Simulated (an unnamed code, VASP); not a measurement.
# Hg: VASP beside the unnamed code

Contents of POSCAR:

```
Hg
1.0
    1.8790971493      1.0848972450      2.1501643094
   -1.8790971493      1.0848972450      2.1501643094
    0.0000000000     -2.1697944900      2.1501643094
Hg
1
Direct
    0.0000000000      0.0000000000      0.0000000000
```

Contents of INCAR.step1:

```
PREC = Accurate
ENCUT = 600
ISMEAR = 0
SIGMA = 0.1
LREAL = False
LASPH = True
NELM = 80
GGA = PE
ALGO = Normal
EDIFF = 1E-4
LWAVE = True
LCHARG = False
```

The input INCAR.step2:

```
PREC = Accurate
ENCUT = 600
EDIFF = 1E-6
ISMEAR = 0
SIGMA = 0.1
LREAL = False
LASPH = True
NELM = 80
ALGO = Normal
ISIF = 3
LWAVE = False
LCHARG = False
METAGGA = R2SCAN
LMIXTAU = True
IBRION = 2
NSW = 90
EDIFFG = -0.02
ISTART = 1
```

KPOINTS

```
Automatic mesh
0
Gamma
  12 12 12
```

Input for the unnamed code:

```yaml
crystal:
  lattice:
    - [1.8790971493, 1.084897245, 2.1501643094]
    - [-1.8790971493, 1.084897245, 2.1501643094]
    - [0.0, -2.16979449, 2.1501643094]
  atoms:
    - { symbol: Hg, position: [0.0, 0.0, 0.0] }
basis:
  ecutwfc: 500
kpoints:
  mp_grid: { grid: [12, 12, 12] }
hamiltonian:
  xc: r2scan
scf:
  occupations: { method: gaussian, width: 0.1 }
output:
  forces: true
  stress: true
  eigenvalues: true
  write_density: true
  write_potential: true
  elf: true
  volumetric_format: npy
relax:
  adjacent_minimum: "off"
  f_tol: 0.02
  max_steps: 70
  cell: { stress_tol: 0.1 }
```

Alike in both runs: task relaxation of cell and atoms; functional r2SCAN; k mesh 12 × 12 × 12; occupations gaussian, width 0.1 eV; no spin polarisation.

|  | VASP | unnamed code |
| --- | --- | --- |
| version | VASP 6.6.1 | unnamed code |
| potentials or method | VASP PAW PBE potentials, release 64 (Hg) | scalar-relativistic, plane waves, PAW |
| plane-wave cutoff (eV) | 600 | 500 |
| valence electrons in the cell | 12 | 20 |

|  | VASP | unnamed code | unnamed code less VASP |
| --- | --- | --- | --- |
| gap on the k mesh at the Fermi level, each at its own relaxed structure (eV) | none | none | - |
| relaxed volume (Å³/atom) | 26.76 | 26.30 | -0.456 |
| relaxed length of the cell vector where the two differ most in proportion (Å) | 3.073 | 3.055 | -0.0185 |

VASP's potentials were made for PBE, not for r2SCAN. A gap of «none» marks a metal or a gap that the smearing closes. VASP's potentials hold 12 valence electrons a cell and the unnamed code's 20, so a difference there can come from the potentials and not from the codes.

Neither program's run includes spin-orbit coupling.

How long it took:

- unnamed code: 11 s of wall time on 2 threads of an Intel Xeon Platinum 8488C (Sapphire Rapids), started by `dft run input.yaml --threads 2 --pin off --max-ram 5120MiB --backend cpu --events-out ev --progress --plain --runs-dir out`.

Each run was timed once on a host shared with other jobs, which can slow it. The unnamed code's time covers its whole relaxation, of 2 steps. The unnamed code was a development build. These times show the scale of the cost.
